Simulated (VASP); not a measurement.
Write the native input for VASP 6.6.1 that does the following.

```
Task                   : single point
Functional             : PBEsol
Potentials or basis    : VASP PAW PBE potentials, release 64 (Ag)
Cutoff                 : 520 eV
k mesh                 : 1 × 2 × 1
Occupations            : fermi-dirac, width 0.05 eV
Spin                   : no spin polarisation
Dipole correction      : no
Further INCAR settings : LREAL = Auto; ALGO = Normal; EDIFF = 1e-07; NBANDS = 120
```

The structure of Ag lies in POSCAR:

```
Ag
1.0
   12.2700000000      0.0000000000      0.0000000000
    0.0000000000      5.7841330000      0.0000000000
    0.0000000000      0.0000000000     15.8920670000
Ag
19
Direct
    0.0000000000      0.0000000000      0.0629244767
    0.3333333333      0.0000000000      0.0629244767
    0.6666666667      0.0000000000      0.0629244767
    0.0000000000      0.5000057917      0.0629244767
    0.3333333333      0.5000057917      0.0629244767
    0.6666666667      0.5000057917      0.0629244767
    0.1604971475      0.1436861843      0.1998103834
    0.5293561532      0.1713480655      0.3346197823
    0.8499511002      0.1226631545      0.1684677015
    0.1512713936      0.6913395664      0.1853818009
    0.5015973920      0.7769876661      0.1218847114
    0.8275876121      0.7063980030      0.1202801373
    0.0497718011     -0.0995827724      0.3025723463
    0.3836756316     -0.0538542250      0.2487907961
    0.7261939690      0.0253279100      0.2991807170
    0.0011817441      0.4034485376      0.3261627326
    0.3903178484      0.4226216790      0.2300330096
    0.6478891606      0.5464258861      0.2362121932
    0.8462673187      0.6800673498      0.3112559241
```

The input as run:

INCAR

```
ALGO     = Normal         # electronic algorithm
EDIFF    = 1E-7           # SCF threshold, eV
ENCUT    = 520            # plane-wave cutoff, eV
GGA      = PS             # functional
ISIF     = 2              # what is computed and relaxed
ISMEAR   = -1             # smearing method
LASPH    = True           # aspherical terms in the spheres
LCHARG   = True           # write CHGCAR
LELF     = True           # ELF
LREAL    = Auto         
LVHAR    = True         
LWAVE    = False          # write WAVECAR
NBANDS   = 120            # bands
NELM     = 60             # most SCF steps
PREC     = Accurate       # precision mode
SIGMA    = 0.05           # smearing width, eV
```

KPOINTS

```
k-points
0
Gamma
  1 2 1
```

Potentials or basis: VASP PAW PBE potentials, release 64 (Ag).

Run with:

```bash
$ cat potpaw_PBE.64/Ag/POTCAR > POTCAR
$ mpirun -np 1 vasp_std > vasp.out
```

It gave:

| Property | Result |
| --- | --- |
| Largest force | 1.764 eV/Å |

Caveat: the k points lie up to 0.54 Å⁻¹ apart; the PAW data sets were made with another functional, which shifts forces and pressure a little.

Wall time 11 min on 1 thread of Intel(R) Xeon(R) Platinum 8259CL CPU @ 2.50GHz (Skylake/Cascade Lake), on a shared host, peak memory 1 GiB.
